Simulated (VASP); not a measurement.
# Hf3Cu (P6_3/mmc) in VASP: single point with PBE

Aim: the single point of Hf3Cu with PBE.

All numbers are computed with VASP 6.6.1; they aren't measurements. Logs are shortened: lines on timing, memory, paths and dates and some standing lists are left out, and cuts for length are marked.

**1. The cell of the first run**

It takes space group P6_3/mmc (No. 194, hexagonal). Conventional cell: a = 6.043 Å, b = 6.043 Å, c = 4.963 Å, α = 90.00°, β = 90.00°, γ = 120.00°. Within 3.9 Å of Hf (site symmetry mm2) lie 8 Hf at 2.95 to 3.09 Å and 4 Cu at 3.01 to 3.02 Å. Within 4.0 Å of Cu (site symmetry -6m2) lie 12 Hf at 3.01 to 3.02 Å.

The cell was generated, and may not be a known phase.

**2. Single point, PBE**

The input, INCAR:

```
ALGO = Normal
EDIFF = 1E-6
ENCUT = 600
GGA = PE
GGA_COMPAT = False
ISIF = 2
ISMEAR = 0
LASPH = True
LCHARG = True
LELF = True
LREAL = False
LVHAR = True
LWAVE = False
NBANDS = 51
NELM = 120
PREC = Accurate
SIGMA = 0.2
```

The input, KPOINTS:

```
k-points
0
Gamma
  3 3 3
```

The input, POSCAR:

```
Hf3Cu
1.0
    6.0426981602      0.0000000000      0.0000000000
   -3.0213490801      5.2331301142      0.0000000000
    0.0000000000      0.0000000000      4.9633566760
Hf Cu
6 2
Direct
    0.3409290626      0.1704645313      0.7500000000
    0.8295354687      0.1704645313      0.7500000000
    0.8295354687      0.6590709374      0.7500000000
    0.6590709374      0.8295354687      0.2500000000
    0.1704645313      0.8295354687      0.2500000000
    0.1704645313      0.3409290626      0.2500000000
    0.6666666667      0.3333333333      0.2500000000
    0.3333333333      0.6666666667      0.7500000000
```

Potentials or basis: VASP PAW PBE potentials, release 64 (Hf_pv, Cu).

On the command line:

```
$ cat potpaw_PBE.64/Hf_pv/POTCAR potpaw_PBE.64/Cu/POTCAR > POTCAR
$ mpirun -np 1 vasp_std > vasp.out
```

OUTCAR:

```text
EDIFF = 1E-6
   ENCUT = 600
   GGA = PE
   ISIF = 2
   ISMEAR = 0
   LASPH = True
   LREAL = False
   NELM = 120
   PREC = Accurate

 ion  position               nearest neighbor table
   1  0.341  0.170  0.750-   2 2.95   3 2.95   7 3.01   7 3.01   8 3.02   8 3.02   6 3.06   6 3.06
                             5 3.06   5 3.06   2 3.09   3 3.09
   2  0.830  0.170  0.750-   1 2.95   3 2.95   7 3.01   7 3.01   8 3.02   8 3.02   6 3.06   6 3.06
                             4 3.06   4 3.06   1 3.09   3 3.09
   3  0.830  0.659  0.750-   1 2.95   2 2.95   7 3.01   7 3.01   8 3.02   8 3.02   5 3.06   4 3.06
                             5 3.06   4 3.06   2 3.09   1 3.09
   4  0.659  0.830  0.250-   5 2.95   6 2.95   8 3.01   8 3.01   7 3.02   7 3.02   3 3.06   3 3.06
                             2 3.06   2 3.06   5 3.09   6 3.09
   5  0.170  0.830  0.250-   4 2.95   6 2.95   8 3.01   8 3.01   7 3.02   7 3.02   3 3.06   3 3.06
                             1 3.06   1 3.06   4 3.09   6 3.09
   6  0.170  0.341  0.250-   4 2.95   5 2.95   8 3.01   8 3.01   7 3.02   7 3.02   1 3.06   2 3.06
                             1 3.06   2 3.06   5 3.09   4 3.09
   7  0.667  0.333  0.250-   2 3.01   2 3.01   1 3.01   1 3.01   3 3.01   3 3.01   6 3.02   4 3.02
                             5 3.02   5 3.02   6 3.02   4 3.02
   8  0.333  0.667  0.750-   5 3.01   5 3.01   4 3.01   4 3.01   6 3.01   6 3.01   3 3.02   1 3.02
                             2 3.02   2 3.02   3 3.02   1 3.02

  LATTYP: Found a hexagonal cell.
 ALAT       =     6.0426981602
 C/A-ratio  =     0.8213808707

  Lattice vectors:

 A1 = (   6.0426981602,   0.0000000000,   0.0000000000)
 A2 = (  -3.0213490801,   5.2331301142,   0.0000000000)
 A3 = (   0.0000000000,   0.0000000000,   4.9633566760)

Analysis of symmetry for initial positions (statically):
=====================================================================
 Subroutine PRICEL returns:
 Original cell was already a primitive cell.

 Routine SETGRP: Setting up the symmetry group for a
 hexagonal supercell.

 Subroutine GETGRP returns: Found 24 space group operations
 (whereof 12 operations were pure point group operations)
 out of a pool of 24 trial point group operations.

The static configuration has the point symmetry D_3d.
 The point group associated with its full space group is D_6h.

Analysis of symmetry for dynamics (positions and initial velocities):
=====================================================================
 Subroutine PRICEL returns:
 Original cell was already a primitive cell.

 Routine SETGRP: Setting up the symmetry group for a
 hexagonal supercell.

 Subroutine GETGRP returns: Found 24 space group operations
 (whereof 12 operations were pure point group operations)
 out of a pool of 24 trial point group operations.

The dynamic configuration has the point symmetry D_3d.
 The point group associated with its full space group is D_6h.

 Subroutine INISYM returns: Found 24 space group operations
 (whereof 12 operations are pure point group operations),
 and found     1 'primitive' translations

----------------------------------------------------------------------------------------

                                     Primitive cell

  volume of cell :     156.9524

  direct lattice vectors                    reciprocal lattice vectors
     6.042698160  0.000000000  0.000000000     0.165488987  0.095545111  0.000000000
    -3.021349080  5.233130114  0.000000000     0.000000000  0.191090223  0.000000000
     0.000000000  0.000000000  4.963356676     0.000000000  0.000000000  0.201476554

  length of vectors
     6.042698160  6.042698160  4.963356676     0.191090223  0.191090223  0.201476554

  position of ions in fractional coordinates (direct lattice)
     0.340929063  0.170464531  0.750000000
     0.829535469  0.170464531  0.750000000
     0.829535469  0.659070937  0.750000000
     0.659070937  0.829535469  0.250000000
     0.170464531  0.829535469  0.250000000
     0.170464531  0.340929063  0.250000000
     0.666666667  0.333333333  0.250000000
     0.333333333  0.666666667  0.750000000

  ion indices of the primitive-cell ions
   primitive index   ion index
                 1           1
                 2           2
                 3           3
                 4           4
                 5           5
                 6           6
                 7           7
                 8           8

----------------------------------------------------------------------------------------

 KPOINTS: k-points

Automatic generation of k-mesh.
 Grid dimensions read from file:
 generate k-points for:    3    3    3

 Generating k-lattice:

  Cartesian coordinates                     Fractional coordinates (reciprocal lattice)
     0.055162996  0.031848370  0.000000000     0.333333333 -0.000000000  0.000000000
     0.000000000  0.063696741  0.000000000     0.000000000  0.333333333  0.000000000
     0.000000000  0.000000000  0.067158851     0.000000000  0.000000000  0.333333333

  Length of vectors
     0.063696741  0.063696741  0.067158851

  Shift w.r.t. Gamma in fractional coordinates (k-lattice)
     0.000000000  0.000000000  0.000000000

 Subroutine IBZKPT returns following result:
 ===========================================

 Found      6 irreducible k-points:

 Following reciprocal coordinates:
            Coordinates               Weight
  0.000000  0.000000  0.000000      1.000000
  0.333333  0.000000  0.000000      6.000000
  0.333333  0.333333  0.000000      2.000000
  0.000000  0.000000  0.333333      2.000000
  0.333333  0.000000  0.333333     12.000000
  0.333333  0.333333  0.333333      4.000000
   k-points           NKPTS =      6   k-points in BZ     NKDIM =      6   number of bands    NBANDS=     51
   number of dos      NEDOS =    301   number of ions     NIONS =      8
   total plane-waves  NPLWV =  92160
   dimension x,y,z NGX =    48 NGY =   48 NGZ =   40
   dimension x,y,z NGXF=    96 NGYF=   96 NGZF=   80
   ions per type =               6   2
   NGX,Y,Z   is equivalent  to a cutoff of  13.21, 13.21, 13.40 a.u.
   NGXF,Y,Z  is equivalent  to a cutoff of  26.41, 26.41, 26.80 a.u.
 SYSTEM =  unknown system
   PREC   = accura    normal or accurate (medium, high low for compatibility)
   ISTART =      0    job   : 0-new  1-cont  2-samecut
   ICHARG =      2    charge: 1-file 2-atom 10-const
   ISPIN  =      1    spin polarized calculation?
   LNONCOLLINEAR =      F non collinear calculations
   LSORBIT =      F    spin-orbit coupling
   LASPH  =      T    aspherical Exc in radial PAW
   ENCUT  =  600.0 eV  44.10 Ry    6.64 a.u.  12.07 12.07  9.91*2*pi/ulx,y,z
   NELM   =    120;   NELMIN=  2; NELMDL= -5     # of ELM steps
   EDIFF  = 0.1E-05   stopping-criterion for ELM
   LREAL  =      F    real-space projection
   EDIFFG = 0.1E-04   stopping-criterion for IOM
   NSW    =      0    number of steps for IOM
   IBRION =     -1    ionic relax: 0-MD 1-quasi-New 2-CG
   NFREE  =      0    steps in history (QN), initial steepest desc. (CG)
   ISIF   =      2    stress and relaxation
   ISYM   =      2    0-nonsym 1-usesym 2-fastsym
   POTIM  = 0.5000    time-step for ionic-motion
   TEBEG  =    0.0;   TEEND  =   0.0 temperature during run
   PSTRESS=    0.0 pullay stress
   NELECT =      82.0000    total number of electrons
   NUPDOWN=      -1.0000    fix difference up-down
   EMIN   =  10.00;   EMAX   =-10.00  energy-range for DOS
   EFERMI =   0.00;   METHOD = LEGACY
   ISMEAR =     0;   SIGMA  =   0.20  broadening in eV -4-tet -1-fermi 0-gaus
   EFERMI_NEDOS =   21; number of points for ismear=-14 and -15
   IALGO  =     38    algorithm
   IMIX   =      4    mixing-type and parameters
     AMIX     =   0.40;   BMIX     =  1.00
     AMIX_MAG =   1.60;   BMIX_MAG =  1.00
  volume/ion in A,a.u.               =      19.62       132.40
  Fermi-wavevector in a.u.,A,eV,Ry     =   1.318530  2.491661 23.654033  1.738522
  Thomas-Fermi vector in A             =   2.448494
   LORBIT       =      0    0 simple, 1 ext, 2 COOP (PROOUT), +10 PAW based schemes
   GGA     = PE    functional components
   LHFCALC =     F    Hartree Fock is set to
   AEXX    =    0.0000 exact exchange contribution
   IVDW    =     0    specifies the selected vdW correction
   LEPSILON=     F    determine dielectric tensor
   LRPA    =     F    only Hartree local field effects (RPA)
 non-spin polarized calculation
 Gauss-broadening in eV      SIGMA  =   0.20
  energy-cutoff  :      600.00
  volume of cell :      156.95
 maximum number of plane-waves:      5253
   NGX = 25   NGY = 25   NGZ = 19

 number of electron      82.0000030 magnetization

 Free energy of the ion-electron system (eV)
  ---------------------------------------------------
  ext. energy  EPLUGINS =         0.00000000
  ---------------------------------------------------
  free energy    TOTEN  =       -66.25938721 eV

  energy without entropy =      -66.07310840  energy(sigma->0) =      -66.16624780

 E-fermi :   5.0294     XC(G=0): -11.5227

 val. band max:        5.0225721270   @ k =   0.0000   0.0000   0.0000
 cond. band min:       5.1384972480   @ k =   0.3333   0.0000   0.0000
 fundamental gap:      0.1159251210
 Fermi energy:         5.0293762430

 k-point     1 :       0.0000    0.0000    0.0000
  band No.  band energies     occupation
      1     -25.8207      2.00000
      2     -25.6496      2.00000
      3     -25.6371      2.00000
      4     -25.4779      2.00000
      5     -25.4779      2.00000
      6     -25.4222      2.00000
[... 43 lines left out ...]
     50       8.9551      0.00000
     51       8.9793      0.00000

 k-point     2 :       0.3333    0.0000    0.0000
  band No.  band energies     occupation
      1     -25.6696      2.00000
      2     -25.6061      2.00000
      3     -25.5483      2.00000
      4     -25.4430      2.00000
      5     -25.4129      2.00000
      6     -25.3961      2.00000
[... 208 lines left out ...]
 k-point     6 :       0.3333    0.3333    0.3333
  band No.  band energies     occupation
      1     -25.5358      2.00000
      2     -25.5358      2.00000
      3     -25.4912      2.00000
      4     -25.4912      2.00000
      5     -25.4891      2.00000
      6     -25.4602      2.00000
[... 43 lines left out ...]
     50       7.5874      0.00000
     51       7.5875      0.00000

------------------------ aborting loop because EDIFF is reached ----------------------------------------

  FORCE on cell =-STRESS in cart. coord.  units (eV):
  Direction    XX          YY          ZZ          XY          YZ          ZX
  --------------------------------------------------------------------------------------
  -------------------------------------------------------------------------------------
  Total       -0.5405712     -0.5405712     -0.2254900      0.0000000      0.0000000      0.0000000
  in kB       -5.5181758     -5.5181758     -2.3018128      0.0000000      0.0000000      0.0000000
  external PRESSURE =      -4.4460548 kB  Pullay stress =       0.0000000 kB

 VOLUME and BASIS-vectors are now :
 -----------------------------------------------------------------------------
  energy-cutoff  :      600.00
  volume of cell :      156.95
      direct lattice vectors                 reciprocal lattice vectors
     6.042698160  0.000000000  0.000000000     0.165488987  0.095545111  0.000000000
    -3.021349080  5.233130114  0.000000000     0.000000000  0.191090223  0.000000000
     0.000000000  0.000000000  4.963356676     0.000000000  0.000000000  0.201476554

 POSITION                                       TOTAL-FORCE (eV/Angst)
 -----------------------------------------------------------------------------------
      1.54510      0.89206      3.72252        -0.023101     -0.013338      0.000000
      4.49760      0.89206      3.72252         0.023101     -0.013338      0.000000
      3.02135      3.44900      3.72252        -0.000000      0.026675      0.000000
      1.47625      4.34107      1.24084         0.023101      0.013338     -0.000000
     -1.47625      4.34107      1.24084        -0.023101      0.013338      0.000000
      0.00000      1.78413      1.24084         0.000000     -0.026675      0.000000
      3.02135      1.74438      1.24084         0.000000     -0.000000     -0.000000
     -0.00000      3.48875      3.72252         0.000000     -0.000000     -0.000000
 -----------------------------------------------------------------------------------
    total drift:                               -0.000000      0.000000      0.000000

  FREE ENERGIE OF THE ION-ELECTRON SYSTEM (eV)
  ---------------------------------------------------
  free  energy   TOTEN  =       -66.2593872050 eV

  energy  without entropy=      -66.0731084037  energy(sigma->0) =      -66.16624780
```

Wall time 1.9 min (1 thread of Intel Xeon 8481C, shared host); peak memory 0.31 GiB.

Results:

- Free energy: -66.2594 eV
- Pressure: -0.4 GPa
- Largest force: 0.027 eV/Å
- Band gap on the k mesh: zero (bands 41 and 42 overlap by 0.10 eV)

Forces on the atoms (eV/Å):
```
Hf  -0.023 -0.013  0.000
Hf   0.023 -0.013  0.000
Hf   0.000  0.027  0.000
Hf   0.023  0.013  0.000
Hf  -0.023  0.013  0.000
Hf   0.000 -0.027  0.000
Cu   0.000  0.000  0.000
Cu   0.000  0.000  0.000
```

Caveat: the k points lie up to 0.42 Å⁻¹ apart; spin-orbit coupling is left out, which moves the levels of the heavy elements.

The gap in the log of VASP goes by the Fermi energy; the results here count the filled bands.